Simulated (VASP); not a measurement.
# NaCl in VASP: a series of runs

The runs below take NaCl through single point, with r2SCAN.

Everything below comes from runs of VASP 6.6.1. Logs are shortened: lines on timing, memory, paths and dates and some standing lists are left out, and cuts for length are marked.

### Step 1. The cell of the first run

Symmetry: Fm-3m, No. 225, cubic system. Conventional cell: a = 5.580 Å, b = 5.580 Å, c = 5.580 Å, α = 90.00°, β = 90.00°, γ = 90.00°. Within 3.7 Å of Na (site symmetry m-3m) lie 6 Cl at 2.79 Å. Within 3.7 Å of Cl (site symmetry m-3m) lie 6 Na at 2.79 Å.

### Step 2. Single point, r2SCAN

Contents of POSCAR:

```
NaCl
1.0
    0.0000000000      2.7899609457      2.7899609457
    2.7899609457      0.0000000000      2.7899609457
    2.7899609457      2.7899609457      0.0000000000
Na Cl
1 1
Direct
    0.0000000000      0.0000000000      0.0000000000
    0.5000000000      0.5000000000      0.5000000000
```

Contents of INCAR.step1:

```
  PREC = Accurate
  ENCUT = 550
  ISMEAR = 0
  SIGMA = 0.01
  LREAL = F
  LASPH = T
  NELM = 120
  NBANDS = 14
  GGA = PE
  ALGO = Normal
  EDIFF = 1E-5
  LWAVE = T
  LCHARG = F
  GGA_COMPAT = F
```

Contents of INCAR.step2:

```
  PREC = Accurate
  ENCUT = 550
  EDIFF = 1E-6
  ISMEAR = 0
  SIGMA = 0.01
  LREAL = F
  LASPH = T
  NELM = 120
  ALGO = Normal
  ISIF = 2
  LWAVE = F
  LCHARG = T
  METAGGA = R2SCAN
  LMIXTAU = T
  LELF = T
  LVHAR = T
  NBANDS = 14
  ISTART = 1
  GGA_COMPAT = F
```

Contents of KPOINTS:

```
regular mesh
0
Gamma
  8 8 8
```

Potentials or basis: VASP PAW PBE potentials, release 64 (Na_pv, Cl).

Run with:

```sh
cat potpaw_PBE.64/Na_pv/POTCAR potpaw_PBE.64/Cl/POTCAR > POTCAR
cp INCAR.step1 INCAR
mpirun -np 1 vasp_std > vasp.out
cp INCAR.step2 INCAR
mpirun -np 1 vasp_std > vasp.out
```

OUTCAR:

```text
PREC = Accurate
   ENCUT = 550
   EDIFF = 1E-6
   ISMEAR = 0
   LREAL = F
   LASPH = T
   NELM = 120
   ISIF = 2
   METAGGA = R2SCAN
   ISTART = 1

 ion  position               nearest neighbor table
   1  0.000  0.000  0.000-
   2  0.500  0.500  0.500-

  LATTYP: Found a face centered cubic cell.
 ALAT       =     5.5799218914

  Lattice vectors:

 A1 = (   0.0000000000,   2.7899609457,   2.7899609457)
 A2 = (   2.7899609457,   0.0000000000,   2.7899609457)
 A3 = (   2.7899609457,   2.7899609457,   0.0000000000)

Analysis of symmetry for initial positions (statically):
=====================================================================
 Subroutine PRICEL returns:
 Original cell was already a primitive cell.

 Routine SETGRP: Setting up the symmetry group for a
 face centered cubic supercell.

 Subroutine GETGRP returns: Found 48 space group operations
 (whereof 48 operations were pure point group operations)
 out of a pool of 48 trial point group operations.

The static configuration has the point symmetry O_h .

Analysis of symmetry for dynamics (positions and initial velocities):
=====================================================================
 Subroutine PRICEL returns:
 Original cell was already a primitive cell.

 Routine SETGRP: Setting up the symmetry group for a
 face centered cubic supercell.

 Subroutine GETGRP returns: Found 48 space group operations
 (whereof 48 operations were pure point group operations)
 out of a pool of 48 trial point group operations.

The dynamic configuration has the point symmetry O_h .

 Subroutine INISYM returns: Found 48 space group operations
 (whereof 48 operations are pure point group operations),
 and found     1 'primitive' translations

----------------------------------------------------------------------------------------

                                     Primitive cell

  volume of cell :      43.4335

  direct lattice vectors                    reciprocal lattice vectors
     0.000000000  2.789960946  2.789960946    -0.179213978  0.179213978  0.179213978
     2.789960946  0.000000000  2.789960946     0.179213978 -0.179213978  0.179213978
     2.789960946  2.789960946  0.000000000     0.179213978  0.179213978 -0.179213978

  length of vectors
     3.945600608  3.945600608  3.945600608     0.310407716  0.310407716  0.310407716

  position of ions in fractional coordinates (direct lattice)
     0.000000000  0.000000000  0.000000000
     0.500000000  0.500000000  0.500000000

  ion indices of the primitive-cell ions
   primitive index   ion index
                 1           1
                 2           2

----------------------------------------------------------------------------------------

 KPOINTS: regular mesh

Automatic generation of k-mesh.
 Grid dimensions read from file:
 generate k-points for:    8    8    8

 Generating k-lattice:

  Cartesian coordinates                     Fractional coordinates (reciprocal lattice)
    -0.022401747  0.022401747  0.022401747     0.125000000  0.000000000  0.000000000
     0.022401747 -0.022401747  0.022401747     0.000000000  0.125000000  0.000000000
     0.022401747  0.022401747 -0.022401747     0.000000000  0.000000000  0.125000000

  Length of vectors
     0.038800964  0.038800964  0.038800964

  Shift w.r.t. Gamma in fractional coordinates (k-lattice)
     0.000000000  0.000000000  0.000000000

 Subroutine IBZKPT returns following result:
 ===========================================

 Found     29 irreducible k-points:

 Following reciprocal coordinates:
            Coordinates               Weight
  0.000000  0.000000  0.000000      1.000000
  0.125000  0.000000  0.000000      8.000000
  0.250000  0.000000  0.000000      8.000000
  0.375000  0.000000  0.000000      8.000000
  0.500000  0.000000  0.000000      4.000000
  0.125000  0.125000  0.000000      6.000000
[... 16 lines left out ...]
  0.500000  0.250000  0.125000     48.000000
 -0.375000  0.250000  0.125000     24.000000
 [... further k-points ...]
   k-points           NKPTS =     29   k-points in BZ     NKDIM =     29   number of bands    NBANDS=     14
   number of dos      NEDOS =    301   number of ions     NIONS =      2
   total plane-waves  NPLWV =  27000
   dimension x,y,z NGX =    30 NGY =   30 NGZ =   30
   dimension x,y,z NGXF=    60 NGYF=   60 NGZF=   60
   ions per type =               1   1
   NGX,Y,Z   is equivalent  to a cutoff of  12.64, 12.64, 12.64 a.u.
   NGXF,Y,Z  is equivalent  to a cutoff of  25.28, 25.28, 25.28 a.u.
 SYSTEM =  unknown system
   PREC   = accura    normal or accurate (medium, high low for compatibility)
   ISTART =      1    job   : 0-new  1-cont  2-samecut
   ICHARG =      0    charge: 1-file 2-atom 10-const
   ISPIN  =      1    spin polarized calculation?
   LNONCOLLINEAR =      F non collinear calculations
   LSORBIT =      F    spin-orbit coupling
   LASPH  =      T    aspherical Exc in radial PAW
   ENCUT  =  550.0 eV  40.42 Ry    6.36 a.u.   7.54  7.54  7.54*2*pi/ulx,y,z
   NELM   =    120;   NELMIN=  2; NELMDL=  0     # of ELM steps
   EDIFF  = 0.1E-05   stopping-criterion for ELM
   LREAL  =      F    real-space projection
   EDIFFG = 0.1E-04   stopping-criterion for IOM
   NSW    =      0    number of steps for IOM
   IBRION =     -1    ionic relax: 0-MD 1-quasi-New 2-CG
   NFREE  =      0    steps in history (QN), initial steepest desc. (CG)
   ISIF   =      2    stress and relaxation
   ISYM   =      2    0-nonsym 1-usesym 2-fastsym
   POTIM  = 0.5000    time-step for ionic-motion
   TEBEG  =    0.0;   TEEND  =   0.0 temperature during run
   PSTRESS=    0.0 pullay stress
   NELECT =      14.0000    total number of electrons
   NUPDOWN=      -1.0000    fix difference up-down
   EMIN   =  10.00;   EMAX   =-10.00  energy-range for DOS
   EFERMI =   0.00;   METHOD = LEGACY
   ISMEAR =     0;   SIGMA  =   0.01  broadening in eV -4-tet -1-fermi 0-gaus
   EFERMI_NEDOS =   21; number of points for ismear=-14 and -15
   IALGO  =     38    algorithm
   IMIX   =      4    mixing-type and parameters
     AMIX     =   0.40;   BMIX     =  1.00
     AMIX_MAG =   1.60;   BMIX_MAG =  1.00
  volume/ion in A,a.u.               =      21.72       146.55
  Fermi-wavevector in a.u.,A,eV,Ry     =   1.122473  2.121167 17.142613  1.259947
  Thomas-Fermi vector in A             =   2.259134
   LORBIT       =      0    0 simple, 1 ext, 2 COOP (PROOUT), +10 PAW based schemes
   METAGGA = R2SCAN    functional components
   LHFCALC =     F    Hartree Fock is set to
   AEXX    =    0.0000 exact exchange contribution
   IVDW    =     0    specifies the selected vdW correction
   LEPSILON=     F    determine dielectric tensor
   LRPA    =     F    only Hartree local field effects (RPA)
 non-spin polarized calculation
 Gauss-broadening in eV      SIGMA  =   0.01
  energy-cutoff  :      550.00
  volume of cell :       43.43
 maximum number of plane-waves:      1287
   NGX = 15   NGY = 15   NGZ = 15

 number of electron      14.0000008 magnetization

 Free energy of the ion-electron system (eV)
  ---------------------------------------------------
  ext. energy  EPLUGINS =         0.00000000
  ---------------------------------------------------
  free energy    TOTEN  =       -13.79096780 eV

  energy without entropy =      -13.79096780  energy(sigma->0) =      -13.79096780

 E-fermi :  -0.8347     XC(G=0):  -8.7954

 val. band max:       -0.9757697828   @ k =   0.0000   0.0000   0.0000
 cond. band min:       5.0813581302   @ k =   0.0000   0.0000   0.0000
 fundamental gap:      6.0571279130
 Fermi energy:        -0.8347317735

 k-point     1 :       0.0000    0.0000    0.0000
  band No.  band energies     occupation
      1     -22.4373      2.00000
      2     -22.4373      2.00000
      3     -22.4373      2.00000
      4     -14.2733      2.00000
      5      -0.9758      2.00000
      6      -0.9758      2.00000
      7      -0.9758      2.00000
      8       5.0814      0.00000
      9      10.8143      0.00000
     10      10.8143      0.00000
     11      10.8143      0.00000
     12      13.1047      0.00000
     13      13.1047      0.00000
     14      14.7688      0.00000

 k-point     2 :       0.1250    0.0000    0.0000
  band No.  band energies     occupation
      1     -22.4423      2.00000
      2     -22.4376      2.00000
      3     -22.4376      2.00000
      4     -14.2211      2.00000
      5      -1.3518      2.00000
      6      -1.0218      2.00000
      7      -1.0218      2.00000
      8       5.5834      0.00000
      9      10.2794      0.00000
     10      11.0319      0.00000
     11      11.0319      0.00000
     12      12.8956      0.00000
     13      12.8956      0.00000
     14      15.8079      0.00000

 k-point     3 :       0.2500    0.0000    0.0000
  band No.  band energies     occupation
      1     -22.4540      2.00000
      2     -22.4384      2.00000
      3     -22.4384      2.00000
      4     -14.0913      2.00000
      5      -2.1132      2.00000
      6      -1.1293      2.00000
      7      -1.1292      2.00000
      8       6.5381      0.00000
      9       9.8178      0.00000
     10      11.2165      0.00000
     11      11.2165      0.00000
     12      13.1367      0.00000
     13      13.1367      0.00000
     14      16.0062      0.00000

 k-point     4 :       0.3750    0.0000    0.0000
  band No.  band energies     occupation
      1     -22.4657      2.00000
      2     -22.4391      2.00000
      3     -22.4391      2.00000
      4     -13.9558      2.00000
      5      -2.7541      2.00000
      6      -1.2320      2.00000
      7      -1.2320      2.00000
      8       6.9926      0.00000
      9      10.3456      0.00000
     10      10.9938      0.00000
     11      10.9938      0.00000
     12      14.5477      0.00000
     13      14.5477      0.00000
     14      15.4214      0.00000

 k-point     5 :       0.5000    0.0000    0.0000
  band No.  band energies     occupation
      1     -22.4704      2.00000
      2     -22.4394      2.00000
      3     -22.4394      2.00000
      4     -13.8979      2.00000
      5      -2.9973      2.00000
      6      -1.2733      2.00000
      7      -1.2733      2.00000
      8       7.0300      0.00000
      9      10.8703      0.00000
     10      10.8703      0.00000
     11      10.9100      0.00000
[... 276 lines left out ...]
 k-point    22 :       0.3750    0.2500    0.1250
  band No.  band energies     occupation
      1     -22.4556      2.00000
      2     -22.4432      2.00000
      3     -22.4397      2.00000
      4     -14.0067      2.00000
      5      -2.2761      2.00000
      6      -1.4752      2.00000
      7      -1.2537      2.00000
      8       7.4593      0.00000
      9       9.0164      0.00000
     10      10.5202      0.00000
     11      12.1851      0.00000
     12      12.4397      0.00000
     13      14.7184      0.00000
     14      18.4729      0.00000

 k-point    23 :       0.5000    0.2500    0.1250
  band No.  band energies     occupation
      1     -22.4612      2.00000
      2     -22.4455      2.00000
      3     -22.4410      2.00000
      4     -13.9058      2.00000
      5      -2.5887      2.00000
      6      -1.7116      2.00000
      7      -1.3698      2.00000
      8       8.0686      0.00000
      9       9.4638      0.00000
     10       9.8765      0.00000
     11      11.9208      0.00000
     12      13.7227      0.00000
     13      16.2579      0.00000
     14      16.6163      0.00000

 k-point    24 :      -0.3750    0.2500    0.1250
  band No.  band energies     occupation
      1     -22.4637      2.00000
      2     -22.4460      2.00000
      3     -22.4419      2.00000
      4     -13.8631      2.00000
      5      -2.7154      2.00000
      6      -1.7960      2.00000
      7      -1.4263      2.00000
      8       8.1273      0.00000
      9       9.6084      0.00000
     10      10.1985      0.00000
     11      11.7326      0.00000
     12      14.3868      0.00000
     13      15.8397      0.00000
     14      16.7343      0.00000

 [... further k-points ...]

------------------------ aborting loop because EDIFF is reached ----------------------------------------

  FORCE on cell =-STRESS in cart. coord.  units (eV):
  Direction    XX          YY          ZZ          XY          YZ          ZX
  --------------------------------------------------------------------------------------
  -------------------------------------------------------------------------------------
  Total        0.0737597      0.0737597      0.0737597     -0.0000000     -0.0000000      0.0000000
  in kB        2.7208549      2.7208549      2.7208549     -0.0000000     -0.0000000      0.0000000
  external PRESSURE =       2.7208549 kB  Pullay stress =       0.0000000 kB

 VOLUME and BASIS-vectors are now :
 -----------------------------------------------------------------------------
  energy-cutoff  :      550.00
  volume of cell :       43.43
      direct lattice vectors                 reciprocal lattice vectors
     0.000000000  2.789960946  2.789960946    -0.179213978  0.179213978  0.179213978
     2.789960946  0.000000000  2.789960946     0.179213978 -0.179213978  0.179213978
     2.789960946  2.789960946  0.000000000     0.179213978  0.179213978 -0.179213978

 POSITION                                       TOTAL-FORCE (eV/Angst)
 -----------------------------------------------------------------------------------
      0.00000      0.00000      0.00000         0.000000      0.000000      0.000000
      2.78996      2.78996      2.78996        -0.000000     -0.000000     -0.000000
 -----------------------------------------------------------------------------------
    total drift:                               -0.000000      0.000000      0.000000

  FREE ENERGIE OF THE ION-ELECTRON SYSTEM (eV)
  ---------------------------------------------------
  free  energy   TOTEN  =       -13.7909677989 eV

  energy  without entropy=      -13.7909677989  energy(sigma->0) =      -13.79096780
```

Wall time 89 s (1 thread of Intel Xeon 8481C, shared host); peak memory 0.17 GiB.

What came out:

- Free energy: -13.7910 eV
- Pressure: 0.3 GPa
- Band gap on the k mesh: 6.06 eV

Caveat: the PAW data sets were made with another functional, which shifts forces and pressure a little. r2SCAN opens gaps a little over a GGA but as a rule still falls short of measured ones.

### Step 3. Single point, r2SCAN (z stretched by -0.5 %, x and y held)

Contents of POSCAR:

```
NaCl
1.0
    0.0000000000      2.8039808500      2.7899609457
    2.8039808500      0.0000000000      2.7899609457
    2.8039808500      2.8039808500      0.0000000000
Na Cl
1 1
Direct
    0.0000000000      0.0000000000      0.0000000000
    0.5000000000      0.5000000000      0.5000000000
```

Contents of INCAR.step1:

```
SYSTEM = NaCl
PREC = Accurate ; ENCUT = 550
ISMEAR = 0 ; SIGMA = 0.01
LREAL = .False. ; LASPH = .True.
NELM = 120 ; NBANDS = 14
GGA = PE ; ALGO = Normal
EDIFF = 1E-5 ; LWAVE = .True.
LCHARG = .False. ; GGA_COMPAT = .False.
```

Contents of INCAR.step2:

```
SYSTEM = NaCl
PREC = Accurate ; ENCUT = 550
EDIFF = 1E-6 ; ISMEAR = 0
SIGMA = 0.01 ; LREAL = .False.
LASPH = .True. ; NELM = 120
ALGO = Normal ; ISIF = 2
LWAVE = .False. ; LCHARG = .True.
METAGGA = R2SCAN ; LMIXTAU = .True.
LELF = .True. ; LVHAR = .True.
NBANDS = 14 ; ISTART = 1
GGA_COMPAT = .False.
```

Contents of KPOINTS:

```
regular mesh
0
Gamma
  8 8 8
  0 0 0
```

Potentials or basis: VASP PAW PBE potentials, release 64 (Na_pv, Cl).

Run with:

```sh
cat potpaw_PBE.64/Na_pv/POTCAR potpaw_PBE.64/Cl/POTCAR > POTCAR
cp INCAR.step1 INCAR
mpirun -np 1 vasp_std > vasp.out
cp INCAR.step2 INCAR
mpirun -np 1 vasp_std > vasp.out
```

Run time: 2.2 min. Hardware: 1 thread of Intel Xeon 8481C, shared host; peak memory 0.18 GiB.

It converged, with:

```
Free energy            : -13.7912 eV
Pressure               : 0.0 GPa
Band gap on the k mesh : 6.01 eV
```

Stress tensor (GPa, compression positive):
```
-0.11  0.00  0.00
 0.00 -0.11  0.00
 0.00  0.00  0.14
```

Levels at points of the mesh, in eV from the valence-band top:
```tsv
k point	band 5	band 6	band 7	band 8	band 9	band 10
(0.00, 0.00, 0.00)	0.00	0.00	0.00	6.01	11.77	11.77
(0.50, 0.00, 0.00)	-1.99	-0.30	-0.29	7.99	11.79	11.80
(0.50, 0.50, 0.00)	-1.74	-0.64	-0.64	8.50	8.58	12.41
(0.50, 0.00, 0.50)	-1.74	-0.63	-0.62	8.51	8.60	12.36
```

Caveat: the cell differs from its parent crystal (z stretched by -0.5 %, x and y held); the PAW data sets were made with another functional, which shifts forces and pressure a little. A k mesh can miss the band edges.
